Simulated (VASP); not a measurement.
# Sr2Ca (P6_422) in VASP: single point with PBE

Aim: the single point of Sr2Ca with PBE.

Program: VASP 6.6.1. These are calculated values, not measurements. Logs are shortened: lines on timing, memory, paths and dates and some standing lists are left out, and cuts for length are marked.

## Step 1: The cell of the first run

It takes space group P6_422 (No. 181, hexagonal). The conventional cell has a = 7.121 Å, b = 7.121 Å, c = 10.407 Å, α = 90.00°, β = 90.00°, γ = 120.00°. Ca (site symmetry 222) has 10 Sr at 4.03 to 4.12 Å and 4 Ca at 4.97 Å within 5.3 Å. Within 5.3 Å of Sr (site symmetry 2) lie 5 Ca at 4.03 to 4.12 Å and 9 Sr at 4.04 to 5.00 Å.

## Step 2: Single point, PBE

File INCAR:

```
  ALGO = Normal
  EDIFF = 1E-6
  ENCUT = 520
  GGA = PE
  ISIF = 2
  ISMEAR = -1
  LASPH = T
  LCHARG = T
  LELF = T
  LREAL = F
  LVHAR = T
  LWAVE = F
  NBANDS = 55
  NELM = 60
  PREC = Accurate
  SIGMA = 0.1
```

File KPOINTS:

```
k-points
0
Gamma
  7 7 4
```

File POSCAR:

```
Sr2Ca
1.0
    7.1214059743      0.0000000000      0.0000000000
   -3.5607029872      6.1673184844      0.0000000000
    0.0000000000      0.0000000000     10.4074857924
Ca Sr
3 6
Direct
    0.5000000000      0.5000000000      0.1666666667
    0.0000000000      0.5000000000      0.8333333333
    0.5000000000      0.0000000000      0.5000000000
    0.8313998701      0.1686001299      0.1666666667
    0.6627997402      0.8313998701      0.8333333333
    0.8313998701      0.6627997402      0.5000000000
    0.1686001299      0.8313998701      0.1666666667
    0.3372002598      0.1686001299      0.8333333333
    0.1686001299      0.3372002598      0.5000000000
```

Potentials or basis: VASP PAW PBE potentials, release 64 (Ca_sv, Sr_sv).

Command:

```sh
> cat potpaw_PBE.64/Ca_sv/POTCAR potpaw_PBE.64/Sr_sv/POTCAR > POTCAR
> mpirun -np 1 vasp_std > vasp.out
```

OUTCAR:

```text
EDIFF = 1E-6
   ENCUT = 520
   GGA = PE
   ISIF = 2
   ISMEAR = -1
   LASPH = T
   LREAL = F
   NELM = 60
   PREC = Accurate

 ion  position               nearest neighbor table
   1  0.500  0.500  0.167-   6 4.03   9 4.03   8 4.03   5 4.03   4 4.09   7 4.09   7 4.12   4 4.12
                             7 4.12   4 4.12
   2  0.000  0.500  0.833-   6 4.03   9 4.03   7 4.03   4 4.03   5 4.09   8 4.09   5 4.12   8 4.12
                             8 4.12   5 4.12
   3  0.500  0.000  0.500-   4 4.03   7 4.03   5 4.03   8 4.03   6 4.09   9 4.09   9 4.12   6 4.12
                             6 4.12   9 4.12
   4  0.831  0.169  0.167-   3 4.03   2 4.03   9 4.04   5 4.04   1 4.09   7 4.09   7 4.09   1 4.12
                             1 4.12   7 4.16   6 4.94   8 4.94   6 5.00   8 5.00
   5  0.663  0.831  0.833-   3 4.03   1 4.03   6 4.04   4 4.04   2 4.09   8 4.09   8 4.09   2 4.12
                             2 4.12   8 4.16   9 4.94   7 4.94   9 5.00   7 5.00
   6  0.831  0.663  0.500-   1 4.03   2 4.03   7 4.04   5 4.04   3 4.09   9 4.09   9 4.09   3 4.12
                             3 4.12   9 4.16   8 4.94   4 4.94   8 5.00   4 5.00
   7  0.169  0.831  0.167-   3 4.03   2 4.03   6 4.04   8 4.04   1 4.09   4 4.09   4 4.09   1 4.12
                             1 4.12   4 4.16   9 4.94   5 4.94   9 5.00   5 5.00
   8  0.337  0.169  0.833-   3 4.03   1 4.03   9 4.04   7 4.04   2 4.09   5 4.09   5 4.09   2 4.12
                             2 4.12   5 4.16   6 4.94   4 4.94   6 5.00   4 5.00
   9  0.169  0.337  0.500-   1 4.03   2 4.03   4 4.04   8 4.04   3 4.09   6 4.09   6 4.09   3 4.12
                             3 4.12   6 4.16   5 4.94   7 4.94   5 5.00   7 5.00

  LATTYP: Found a hexagonal cell.
 ALAT       =     7.1214059743
 C/A-ratio  =     1.4614369452

  Lattice vectors:

 A1 = (   7.1214059743,   0.0000000000,   0.0000000000)
 A2 = (  -3.5607029872,   6.1673184844,   0.0000000000)
 A3 = (   0.0000000000,   0.0000000000,  10.4074857924)

Analysis of symmetry for initial positions (statically):
=====================================================================
 Subroutine PRICEL returns:
 Original cell was already a primitive cell.

 Routine SETGRP: Setting up the symmetry group for a
 hexagonal supercell.

 Subroutine GETGRP returns: Found 12 space group operations
 (whereof  4 operations were pure point group operations)
 out of a pool of 24 trial point group operations.

The static configuration has the point symmetry D_2 .
 The point group associated with its full space group is D_6 .

Analysis of symmetry for dynamics (positions and initial velocities):
=====================================================================
 Subroutine PRICEL returns:
 Original cell was already a primitive cell.

 Routine SETGRP: Setting up the symmetry group for a
 hexagonal supercell.

 Subroutine GETGRP returns: Found 12 space group operations
 (whereof  4 operations were pure point group operations)
 out of a pool of 24 trial point group operations.

The dynamic configuration has the point symmetry D_2 .
 The point group associated with its full space group is D_6 .

 Subroutine INISYM returns: Found 12 space group operations
 (whereof  4 operations are pure point group operations),
 and found     1 'primitive' translations

----------------------------------------------------------------------------------------

                                     Primitive cell

  volume of cell :     457.0966

  direct lattice vectors                    reciprocal lattice vectors
     7.121405974  0.000000000  0.000000000     0.140421709  0.081072512  0.000000000
    -3.560702987  6.167318484  0.000000000     0.000000000  0.162145023  0.000000000
     0.000000000  0.000000000 10.407485792     0.000000000  0.000000000  0.096084686

  length of vectors
     7.121405974  7.121405974 10.407485792     0.162145023  0.162145023  0.096084686

  position of ions in fractional coordinates (direct lattice)
     0.500000000  0.500000000  0.166666667
     1.000000000  0.500000000  0.833333333
     0.500000000  0.000000000  0.500000000
     0.831399870  0.168600130  0.166666667
     0.662799740  0.831399870  0.833333333
     0.831399870  0.662799740  0.500000000
     0.168600130  0.831399870  0.166666667
     0.337200260  0.168600130  0.833333333
     0.168600130  0.337200260  0.500000000

  ion indices of the primitive-cell ions
   primitive index   ion index
                 1           1
                 2           2
                 3           3
                 4           4
                 5           5
                 6           6
                 7           7
                 8           8
                 9           9

----------------------------------------------------------------------------------------

 KPOINTS: k-points

Automatic generation of k-mesh.
 Grid dimensions read from file:
 generate k-points for:    7    7    4

 Generating k-lattice:

  Cartesian coordinates                     Fractional coordinates (reciprocal lattice)
     0.020060244  0.011581787  0.000000000     0.142857143  0.000000000  0.000000000
     0.000000000  0.023163575  0.000000000     0.000000000  0.142857143  0.000000000
     0.000000000  0.000000000  0.024021171     0.000000000  0.000000000  0.250000000

  Length of vectors
     0.023163575  0.023163575  0.024021171

  Shift w.r.t. Gamma in fractional coordinates (k-lattice)
     0.000000000  0.000000000  0.000000000

 Subroutine IBZKPT returns following result:
 ===========================================

 Found     24 irreducible k-points:

 Following reciprocal coordinates:
            Coordinates               Weight
  0.000000  0.000000  0.000000      1.000000
  0.142857 -0.000000  0.000000      6.000000
  0.285714 -0.000000  0.000000      6.000000
  0.428571  0.000000  0.000000      6.000000
  0.142857  0.142857  0.000000      6.000000
  0.285714  0.142857  0.000000     12.000000
[... 16 lines left out ...]
  0.428571  0.142857  0.500000      6.000000
  0.285714  0.285714  0.500000      6.000000
   k-points           NKPTS =     24   k-points in BZ     NKDIM =     24   number of bands    NBANDS=     55
   number of dos      NEDOS =    301   number of ions     NIONS =      9
   total plane-waves  NPLWV = 233280
   dimension x,y,z NGX =    54 NGY =   54 NGZ =   80
   dimension x,y,z NGXF=   108 NGYF=  108 NGZF=  160
   ions per type =               3   6
   NGX,Y,Z   is equivalent  to a cutoff of  12.61, 12.61, 12.78 a.u.
   NGXF,Y,Z  is equivalent  to a cutoff of  25.21, 25.21, 25.56 a.u.
 SYSTEM =  unknown system
   PREC   = accura    normal or accurate (medium, high low for compatibility)
   ISTART =      0    job   : 0-new  1-cont  2-samecut
   ICHARG =      2    charge: 1-file 2-atom 10-const
   ISPIN  =      1    spin polarized calculation?
   LNONCOLLINEAR =      F non collinear calculations
   LSORBIT =      F    spin-orbit coupling
   LASPH  =      T    aspherical Exc in radial PAW
   ENCUT  =  520.0 eV  38.22 Ry    6.18 a.u.  13.24 13.24 19.35*2*pi/ulx,y,z
   NELM   =     60;   NELMIN=  2; NELMDL= -5     # of ELM steps
   EDIFF  = 0.1E-05   stopping-criterion for ELM
   LREAL  =      F    real-space projection
   EDIFFG = 0.1E-04   stopping-criterion for IOM
   NSW    =      0    number of steps for IOM
   IBRION =     -1    ionic relax: 0-MD 1-quasi-New 2-CG
   NFREE  =      0    steps in history (QN), initial steepest desc. (CG)
   ISIF   =      2    stress and relaxation
   ISYM   =      2    0-nonsym 1-usesym 2-fastsym
   POTIM  = 0.5000    time-step for ionic-motion
   TEBEG  =    0.0;   TEEND  =   0.0 temperature during run
   PSTRESS=    0.0 pullay stress
   NELECT =      90.0000    total number of electrons
   NUPDOWN=      -1.0000    fix difference up-down
   EMIN   =  10.00;   EMAX   =-10.00  energy-range for DOS
   EFERMI =   0.00;   METHOD = LEGACY
   ISMEAR =    -1;   SIGMA  =   0.10  broadening in eV -4-tet -1-fermi 0-gaus
   EFERMI_NEDOS =   21; number of points for ismear=-14 and -15
   IALGO  =     38    algorithm
   IMIX   =      4    mixing-type and parameters
     AMIX     =   0.40;   BMIX     =  1.00
     AMIX_MAG =   1.60;   BMIX_MAG =  1.00
  volume/ion in A,a.u.               =      50.79       342.74
  Fermi-wavevector in a.u.,A,eV,Ry     =   0.952401  1.799776 12.341396  0.907067
  Thomas-Fermi vector in A             =   2.080960
   LORBIT       =      0    0 simple, 1 ext, 2 COOP (PROOUT), +10 PAW based schemes
   GGA     = PE    functional components
   LHFCALC =     F    Hartree Fock is set to
   AEXX    =    0.0000 exact exchange contribution
   IVDW    =     0    specifies the selected vdW correction
   LEPSILON=     F    determine dielectric tensor
   LRPA    =     F    only Hartree local field effects (RPA)
 non-spin polarized calculation
  energy-cutoff  :      520.00
  volume of cell :      457.10
 maximum number of plane-waves:     12355
 NGX is ok and might be reduce to    54

 number of electron      90.0000000 magnetization

 Free energy of the ion-electron system (eV)
  ---------------------------------------------------
  ext. energy  EPLUGINS =         0.00000000
  ---------------------------------------------------
  free energy    TOTEN  =       -15.37370412 eV

  energy without entropy =      -14.97933920  energy(sigma->0) =      -15.17652166

 E-fermi :   1.6191     XC(G=0):  -7.4572

 val. band max:        1.6160401636   @ k =   0.1429  -0.0000   0.5000
 cond. band min:       1.6195847967   @ k =   0.2857   0.2857   0.5000
 fundamental gap:      0.0035446331
 Fermi energy:         1.6191397445

 k-point     1 :       0.0000    0.0000    0.0000
  band No.  band energies     occupation
      1     -40.6963      2.00000
      2     -40.6962      2.00000
      3     -40.6962      2.00000
      4     -34.8333      2.00000
      5     -34.8254      2.00000
      6     -34.8254      2.00000
[... 47 lines left out ...]
     54       2.4617      0.00044
     55       2.5269      0.00023

 k-point     2 :       0.1429   -0.0000    0.0000
  band No.  band energies     occupation
      1     -40.6963      2.00000
      2     -40.6962      2.00000
      3     -40.6962      2.00000
      4     -34.8327      2.00000
      5     -34.8251      2.00000
      6     -34.8251      2.00000
[... 47 lines left out ...]
     54       2.4359      0.00057
     55       2.5079      0.00028

 k-point     3 :       0.2857   -0.0000    0.0000
  band No.  band energies     occupation
      1     -40.6963      2.00000
      2     -40.6962      2.00000
      3     -40.6962      2.00000
      4     -34.8309      2.00000
      5     -34.8247      2.00000
      6     -34.8242      2.00000
[... 1152 lines left out ...]
 k-point    23 :       0.4286    0.1429    0.5000
  band No.  band energies     occupation
      1     -40.6963      2.00000
      2     -40.6962      2.00000
      3     -40.6962      2.00000
      4     -34.8274      2.00000
      5     -34.8258      2.00000
      6     -34.8238      2.00000
[... 47 lines left out ...]
     54       2.6729      0.00005
     55       2.6961      0.00004

 k-point    24 :       0.2857    0.2857    0.5000
  band No.  band energies     occupation
      1     -40.6963      2.00000
      2     -40.6962      2.00000
      3     -40.6962      2.00000
      4     -34.8275      2.00000
      5     -34.8251      2.00000
      6     -34.8236      2.00000
[... 47 lines left out ...]
     54       2.6940      0.00004
     55       2.7597      0.00002

------------------------ aborting loop because EDIFF is reached ----------------------------------------

  FORCE on cell =-STRESS in cart. coord.  units (eV):
  Direction    XX          YY          ZZ          XY          YZ          ZX
  --------------------------------------------------------------------------------------
  -------------------------------------------------------------------------------------
  Total        0.0152228      0.0152228     -0.0639644     -0.0000000      0.0000000      0.0000000
  in kB        0.0533575      0.0533575     -0.2242027     -0.0000000      0.0000000      0.0000000
  external PRESSURE =      -0.0391625 kB  Pullay stress =       0.0000000 kB

 VOLUME and BASIS-vectors are now :
 -----------------------------------------------------------------------------
  energy-cutoff  :      520.00
  volume of cell :      457.10
      direct lattice vectors                 reciprocal lattice vectors
     7.121405974  0.000000000  0.000000000     0.140421709  0.081072512  0.000000000
    -3.560702987  6.167318484  0.000000000     0.000000000  0.162145023  0.000000000
     0.000000000  0.000000000 10.407485792     0.000000000  0.000000000  0.096084686

 POSITION                                       TOTAL-FORCE (eV/Angst)
 -----------------------------------------------------------------------------------
      1.78035      3.08366      1.73458         0.000000     -0.000000     -0.000000
     -1.78035      3.08366      8.67290         0.000000     -0.000000     -0.000000
      3.56070      0.00000      5.20374         0.000000     -0.000000      0.000000
      5.32040      1.03981      1.73458        -0.000867      0.000501      0.000000
      1.75970      5.12751      8.67290        -0.000867     -0.000501      0.000000
      3.56070      4.08770      5.20374         0.000000     -0.001002      0.000000
     -1.75970      5.12751      1.73458         0.000867     -0.000501      0.000000
      1.80100      1.03981      8.67290         0.000867      0.000501      0.000000
     -0.00000      2.07962      5.20374        -0.000000      0.001002      0.000000
 -----------------------------------------------------------------------------------
    total drift:                                0.000000     -0.000000      0.000001

  FREE ENERGIE OF THE ION-ELECTRON SYSTEM (eV)
  ---------------------------------------------------
  free  energy   TOTEN  =       -15.3737041157 eV

  energy  without entropy=      -14.9793391994  energy(sigma->0) =      -15.17652166
```

Wall time 15 min (1 thread of Intel Xeon 8481C, shared host); peak memory 0.81 GiB.

Results:

| Item | Value |
| --- | --- |
| Free energy | -15.3737 eV |
| Pressure | 0.0 GPa |
| Band gap on the k mesh | zero (bands 45 and 46 overlap by 0.31 eV) |
